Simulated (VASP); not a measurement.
# P (Pm-3m) in VASP: further runs, part 2 of 2

VASP 6.6.1. The steps go on from the part before.

## (3) Single point, PBE

Input file INCAR:

```
SYSTEM = P
  ALGO = Normal
  EDIFF = 1E-6
  ENCUT = 500
  GGA = PE
  GGA_COMPAT = .FALSE.
  ISIF = 2
  ISMEAR = -1
  LASPH = .TRUE.
  LCHARG = .TRUE.
  LELF = .TRUE.
  LREAL = .FALSE.
  LVHAR = .TRUE.
  LWAVE = .FALSE.
  NBANDS = 8
  NELM = 120
  PREC = Accurate
  SIGMA = 0.03
```

Input file KPOINTS:

```
k-points
0
G
  8 8 8
  0 0 0
```

Input file POSCAR:

```
P
1.0
    2.4463354221      0.0000000000      0.0000000000
    0.0000000000      2.4463354221      0.0000000000
    0.0000000000      0.0000000000      2.4463354221
P
1
Direct
    0.0000000000      0.0000000000      0.0000000000
```

Potentials or basis: VASP PAW PBE potentials, release 64 (P).

The run is started by

```
cat potpaw_PBE.64/P/POTCAR > POTCAR
mpirun -np 1 vasp_std > vasp.out
```

OUTCAR:

```text
SYSTEM = P
   EDIFF = 1E-6
   ENCUT = 500
   GGA = PE
   ISIF = 2
   ISMEAR = -1
   LASPH = .TRUE.
   LREAL = .FALSE.
   NELM = 120
   PREC = Accurate

 ion  position               nearest neighbor table
   1  0.000  0.000  0.000-

  LATTYP: Found a simple cubic cell.
 ALAT       =     2.4463354221

  Lattice vectors:

 A1 = (   2.4463354221,   0.0000000000,   0.0000000000)
 A2 = (   0.0000000000,   2.4463354221,   0.0000000000)
 A3 = (   0.0000000000,   0.0000000000,   2.4463354221)

Analysis of symmetry for initial positions (statically):
=====================================================================
 Subroutine PRICEL returns:
 Original cell was already a primitive cell.

 Routine SETGRP: Setting up the symmetry group for a
 simple cubic supercell.

 Subroutine GETGRP returns: Found 48 space group operations
 (whereof 48 operations were pure point group operations)
 out of a pool of 48 trial point group operations.

The static configuration has the point symmetry O_h .

[... 159 lines left out ...]

 val. band max:        9.4284802454   @ k =   0.3750   0.2500   0.1250
 cond. band min:      10.0086422788   @ k =   0.5000   0.2500   0.0000
 fundamental gap:      0.5801620335
 Fermi energy:         9.4478082315

 k-point     1 :       0.0000    0.0000    0.0000
  band No.  band energies     occupation
      1      -6.8836      2.00000
      2      14.5490      0.00000
      3      14.5490      0.00000
      4      14.5490      0.00000
      5      16.3744      0.00000
      6      16.3744      0.00000
      7      23.7746      0.00000
      8      33.9133      0.00000
[... 243 lines left out ...]
 k-point    24 :       0.5000    0.3750    0.1250
  band No.  band energies     occupation
      1       0.8572      2.00000
      2       3.8042      2.00000
      3       6.7822      2.00000
      4      12.4729      0.00000
      5      16.9126      0.00000
      6      22.4772      0.00000
      7      24.5112      0.00000
      8      28.4622      0.00000

 [... further k-points ...]

------------------------ aborting loop because EDIFF is reached ----------------------------------------

  FORCE on cell =-STRESS in cart. coord.  units (eV):
  Direction    XX          YY          ZZ          XY          YZ          ZX
  --------------------------------------------------------------------------------------
  -------------------------------------------------------------------------------------
  Total       -0.0570448     -0.0570448     -0.0570448      0.0000000      0.0000000     -0.0000000
  in kB       -6.2427929     -6.2427929     -6.2427929      0.0000000      0.0000000     -0.0000000
  external PRESSURE =      -6.2427929 kB  Pullay stress =       0.0000000 kB

 VOLUME and BASIS-vectors are now :
 -----------------------------------------------------------------------------
  energy-cutoff  :      500.00
  volume of cell :       14.64
      direct lattice vectors                 reciprocal lattice vectors
     2.446335422  0.000000000  0.000000000     0.408774688  0.000000000  0.000000000
     0.000000000  2.446335422  0.000000000     0.000000000  0.408774688  0.000000000
     0.000000000  0.000000000  2.446335422     0.000000000  0.000000000  0.408774688

 POSITION                                       TOTAL-FORCE (eV/Angst)
 -----------------------------------------------------------------------------------
      0.00000      0.00000      0.00000         0.000000      0.000000      0.000000
 -----------------------------------------------------------------------------------
    total drift:                                0.000000      0.000000      0.000000

  FREE ENERGIE OF THE ION-ELECTRON SYSTEM (eV)
  ---------------------------------------------------
  free  energy   TOTEN  =        -5.2419080990 eV

  energy  without entropy=       -5.2371176938  energy(sigma->0) =       -5.23951290
```

OSZICAR:

```text
N       E                     dE             d eps       ncg     rms          rms(c)
DAV:   1     0.300350432572E+00    0.30035E+00   -0.21195E+03   592   0.433E+02
DAV:   2    -0.519131900060E+01   -0.54917E+01   -0.50346E+01   800   0.474E+01
DAV:   3    -0.523881467925E+01   -0.47496E-01   -0.47425E-01   640   0.476E+00
DAV:   4    -0.523889029930E+01   -0.75620E-04   -0.75618E-04   848   0.201E-01
DAV:   5    -0.523889036488E+01   -0.65578E-07   -0.66766E-07   648   0.352E-03    0.458E+00
DAV:   6    -0.524054014971E+01   -0.16498E-02   -0.46715E-04   736   0.209E-01    0.270E+00
DAV:   7    -0.524181840703E+01   -0.12783E-02   -0.14674E-03   624   0.351E-01    0.114E-01
DAV:   8    -0.524190430416E+01   -0.85897E-04   -0.76754E-05   688   0.676E-02    0.739E-03
DAV:   9    -0.524190790409E+01   -0.35999E-05   -0.24113E-06   704   0.121E-02    0.266E-03
DAV:  10    -0.524190809898E+01   -0.19488E-06   -0.71801E-07   648   0.597E-03
   1 F= -.52419081E+01 E0= -.52395129E+01  d E =-.479041E-02
```

Wall time 4.4 s (1 thread of Intel Xeon 8259CL, shared host); peak memory 0.11 GiB.

What came out:

* Free energy: -5.2419 eV
* Pressure: -0.6 GPa

## (4) Single point, PBE

Input file INCAR:

```
SYSTEM = P
ALGO     = Normal         ! electronic algorithm
EDIFF    = 1E-6           ! SCF threshold, eV
ENCUT    = 500            ! plane-wave cutoff, eV
GGA      = PE             ! functional
GGA_COMPAT= .False.      
ISIF     = 2              ! what is computed and relaxed
ISMEAR   = -1             ! smearing method
LASPH    = .True.         ! aspherical terms in the spheres
LCHARG   = .False.        ! write CHGCAR
LREAL    = .False.        ! projectors in reciprocal space
LWAVE    = .False.        ! write WAVECAR
NBANDS   = 8              ! bands
NELM     = 120            ! most SCF steps
PREC     = Accurate       ! precision mode
SIGMA    = 0.03           ! smearing width, eV
```

Input file KPOINTS:

```
k-points
0
Gamma
  11 11 11
  0 0 0
```

POSCAR is that of step 3.

The run is started by

```
cat potpaw_PBE.64/P/POTCAR > POTCAR
mpirun -np 1 vasp_std > vasp.out
```

Wall time 4.9 s (1 thread of Intel Xeon 8259CL, shared host); peak memory 0.11 GiB.

The run converged. Its results:

```
Free energy : -5.2607 eV
Pressure    : 0.0 GPa
```

Levels at points of the mesh, in eV from the Fermi level:
```csv
k point,band 1,band 2,band 3,band 4,band 5,band 6
"(0.00, 0.00, 0.00)",-16.31,5.12,5.12,5.12,6.95,6.95
```

## (5) Single point, PBE

Input file INCAR:

```
SYSTEM = P
  PREC = Accurate
  ENCUT = 500
  EDIFF = 1E-6
  ISMEAR = -1
  SIGMA = 0.03
  LREAL = .FALSE.
  LASPH = .TRUE.
  NELM = 120
  ALGO = Normal
  ISIF = 2
  LWAVE = .FALSE.
  LCHARG = .FALSE.
  GGA = PE
  NBANDS = 8
  GGA_COMPAT = .FALSE.
```

Input file KPOINTS:

```
regular mesh
0
G
  15 15 15
  0 0 0
```

Input file POSCAR:

```
P
1.0
    2.4463354220      0.0000000000      0.0000000000
    0.0000000000      2.4463354220      0.0000000000
    0.0000000000      0.0000000000      2.4463354220
P
1
Direct
    0.0000000000      0.0000000000      0.0000000000
```

The run is started by

```
cat potpaw_PBE.64/P/POTCAR > POTCAR
mpirun -np 1 vasp_std > vasp.out
```

Run time: 12 s. Hardware: 1 thread of Intel Xeon 8259CL, shared host; peak memory 0.12 GiB.

The run converged. Its results:

```yaml
Free_energy: -5.2682 eV
Pressure: -0.3 GPa
```

Levels at points of the mesh, in eV from the Fermi level:
| k point | band 1 | band 2 | band 3 | band 4 | band 5 | band 6 |
| --- | --- | --- | --- | --- | --- | --- |
| (0.00, 0.00, 0.00) | -16.54 | 4.89 | 4.89 | 4.89 | 6.71 | 6.71 |

## (6) Relaxation of cell and atoms, PBE

This run uses another cell than the first one, of 11.12 Å³/atom, 0.760 times its volume.

Input file INCAR:

```
PREC = Accurate
ENCUT = 500
EDIFF = 1E-7
ISMEAR = -1
SIGMA = 0.03
LREAL = F
LASPH = T
NELM = 120
ALGO = Normal
ISIF = 3
LWAVE = F
LCHARG = F
GGA = PE
IBRION = 2
NSW = 100
EDIFFG = -0.005
GGA_COMPAT = F
NELMIN = 4
```

Input file KPOINTS:

```
Automatic mesh
0
Gamma
  15 15 15
```

Input file POSCAR:

```
P
1.0
    2.2322827293      0.0000000000      0.0000000000
    0.0000000000      2.2322827293      0.0000000000
    0.0000000000      0.0000000000      2.2322827293
P
1
Direct
    0.0000000000      0.0000000000      0.0000000000
```

Potentials or basis: VASP PAW PBE potentials, release 64 (P).

The run is started by

```
cat potpaw_PBE.64/P/POTCAR > POTCAR
mpirun -np 1 vasp_std > vasp.out
```

Wall time 31 s (1 thread of Intel Xeon 8259CL, shared host); peak memory 0.11 GiB.

It converged, with:

| Quantity | Value |
| --- | --- |
| Free energy | -5.2674 eV |
| Relaxed volume | 14.60 Å³/atom |
| Relaxed cell | a = 2.444 Å, b = 2.444 Å, c = 2.444 Å, α = 90.00°, β = 90.00°, γ = 90.00° |
| Space group after relaxing (to 0.05 Å) | Pm-3m (No. 221) |
| Energy gained by relaxing | 476.5 meV/atom |
| Ionic steps | 19 |
| Pressure after relaxing | 0.0 GPa |

The path:
| step | energy change (eV) | largest force (eV/Å) | pressure (GPa) | volume (Å³) |
| --- | --- | --- | --- | --- |
| 1 | 0.0000 | 0.0000 | 54.48 | 11.12 |
| 2 | -0.2635 | 0.0000 | -15.29 | 18.39 |
| 3 | -0.4760 | 0.0000 | -1.09 | 14.74 |
| 4 | -0.4765 | 0.0000 | -0.30 | 14.64 |
| 5 | -0.4765 | 0.0000 | 0.32 | 14.57 |
| 6 | -0.4765 | 0.0000 | 0.32 | 14.57 |
| 7 | -0.4765 | 0.0000 | 0.31 | 14.57 |
| 8 | -0.4765 | 0.0000 | 0.31 | 14.57 |
| 9 | -0.4765 | 0.0000 | 0.31 | 14.57 |
| 10 | -0.4765 | 0.0000 | 0.31 | 14.57 |
| 11 | -0.4765 | 0.0000 | 0.31 | 14.57 |
| 12 | -0.4765 | 0.0000 | 0.31 | 14.57 |
| 13 | -0.4765 | 0.0000 | 0.30 | 14.57 |
| 14 | -0.4765 | 0.0000 | 0.30 | 14.57 |
| 15 | -0.4765 | 0.0000 | 0.29 | 14.57 |
| 16 | -0.4765 | 0.0000 | 0.27 | 14.57 |
| 17 | -0.4765 | 0.0000 | 0.24 | 14.58 |
| 18 | -0.4765 | 0.0000 | 0.17 | 14.59 |
| 19 | -0.4765 | 0.0000 | 0.03 | 14.60 |

Final structure:
```
CELL_PARAMETERS angstrom
2.44423 0.00000 0.00000
0.00000 2.44423 0.00000
0.00000 0.00000 2.44423
ATOMIC_POSITIONS crystal
P 0.00000 0.00000 0.00000
```

Levels at points of the mesh, in eV from the Fermi level:
```tsv
k point	band 1	band 2	band 3	band 4	band 5
(0.00, 0.00, 0.00)	-16.57	4.90	4.90	4.90	6.71
```

Caveat: the volume moved by over 15 % at a fixed basis, so the end points are rough.

## (7) The runs side by side

```csv
task,cell,k mesh,gap on the mesh (eV),pressure (GPa)
single point,"a = 2.446 Å, 1 atom",4 × 4 × 4,none,-0.2
single point,"a = 2.446 Å, 1 atom",8 × 8 × 8,none,-0.6
single point,"a = 2.446 Å, 1 atom",11 × 11 × 11,none,0.0
single point,"a = 2.446 Å, 1 atom",15 × 15 × 15,none,-0.3
relaxation of cell and atoms,"relaxed from a = 2.232 Å, 1 atom",15 × 15 × 15,none,0.0
```

Alike in all rows: level PBE; potentials or basis VASP PAW PBE potentials, release 64 (P); no spin polarisation; cutoff (eV) 500; smearing fermi-dirac 0.03 eV.

Caveats: some runs use coarse meshes; the volume moved by over 15 % at a fixed basis, so the end points are rough (some runs).

Absolute energies hang on the potentials; compare differences alone.
